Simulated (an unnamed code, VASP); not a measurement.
Be6N: VASP beside the unnamed code

Contents of INCAR:

```
SYSTEM = Be6N
PREC     = Accurate       ! precision mode
ENCUT    = 520            ! plane-wave cutoff, eV
EDIFF    = 1E-6           ! SCF threshold, eV
ISMEAR   = 0              ! smearing method
SIGMA    = 0.1            ! smearing width, eV
LREAL    = .FALSE.        ! projectors in reciprocal space
LASPH    = .TRUE.         ! aspherical terms in the spheres
NELM     = 100            ! most SCF steps
ALGO     = Normal         ! electronic algorithm
ISIF     = 2              ! what is computed and relaxed
LWAVE    = .FALSE.        ! write WAVECAR
LCHARG   = .FALSE.        ! write CHGCAR
GGA      = PE             ! functional
NBANDS   = 18             ! bands
```

File KPOINTS:

```
Automatic mesh
0
G
  4 4 4
  0 0 0
```

The input POSCAR:

```
Be6N
1.0
    3.8882684500      0.0000000000      0.0000000000
    0.0000000000      3.8882684500      0.0000000000
    0.0000000000      0.0000000000      4.3257979500
Be N
6 1
Direct
    0.2122553800      0.5000000000      0.1245283900
    0.7877446200      0.5000000000      0.1245283900
    0.5000000000      0.2122553800      0.1245283900
    0.5000000000      0.7877446200      0.1245283900
    0.5000000000      0.0000000000      0.4307873600
    0.0000000000      0.5000000000      0.4307873600
    0.0000000000      0.0000000000      0.8854693000
```

Input for the unnamed code:

```yaml
crystal:
  lattice:
    - [3.88826845, 0.0, 0.0]
    - [0.0, 3.88826845, 0.0]
    - [0.0, 0.0, 4.32579795]
  atoms:
    - { symbol: Be, position: [0.21225538, 0.5, 0.12452839] }
    - { symbol: Be, position: [0.78774462, 0.5, 0.12452839] }
    - { symbol: Be, position: [0.5, 0.21225538, 0.12452839] }
    - { symbol: Be, position: [0.5, 0.78774462, 0.12452839] }
    - { symbol: Be, position: [0.5, 0.0, 0.43078736] }
    - { symbol: Be, position: [0.0, 0.5, 0.43078736] }
    - { symbol: "N", position: [0.0, 0.0, 0.8854693] }
basis:
  ecutwfc: 420
kpoints:
  mp_grid: { grid: [4, 4, 4] }
hamiltonian:
  xc: pbe
scf:
  occupations: { method: gaussian, width: 0.1 }
  lower_state_search: "off"
output:
  forces: true
  stress: true
  eigenvalues: true
```

Alike in both runs: task single point; functional PBE; k mesh 4 × 4 × 4; occupations gaussian, width 0.1 eV; no spin polarisation.

```csv
,VASP,unnamed code
version,VASP 6.6.1,unnamed code
potentials or method,"VASP PAW PBE potentials, release 64 (Be, N)","scalar-relativistic, plane waves, PAW"
plane-wave cutoff (eV),520,420
valence electrons in the cell,17,17
```

VASP gave:

```
gap on the k mesh at the Fermi level (eV) : none
rms of the force components (eV/Å)        : 4.381
```

Task: Estimate the unnamed code's values.

Result: gap on the k mesh at the Fermi level (eV): none; rms of the force components (eV/Å): 4.350.

Atom by atom the forces differ by 0.031 eV/Å (rms over components). A gap of «none» marks a metal or a gap that the smearing closes. The functional is the same, so the differences come from potentials, cutoffs and numerics.

The k mesh is coarse, so the values compare programs but aren't converged.

How long it took:

- unnamed code: 1.4 s of wall time on 1 thread of an Intel Xeon at 2.6 GHz (Ice Lake), started by `dft run input.yaml --threads 1 --pin off --max-ram 2560MiB --backend cpu --events-out ev --progress --plain --runs-dir out`.

Each run was timed once on a shared host, so it is rough. A run may also have computed things that aren't shown. The unnamed code was a development build. These times show the scale of the cost.
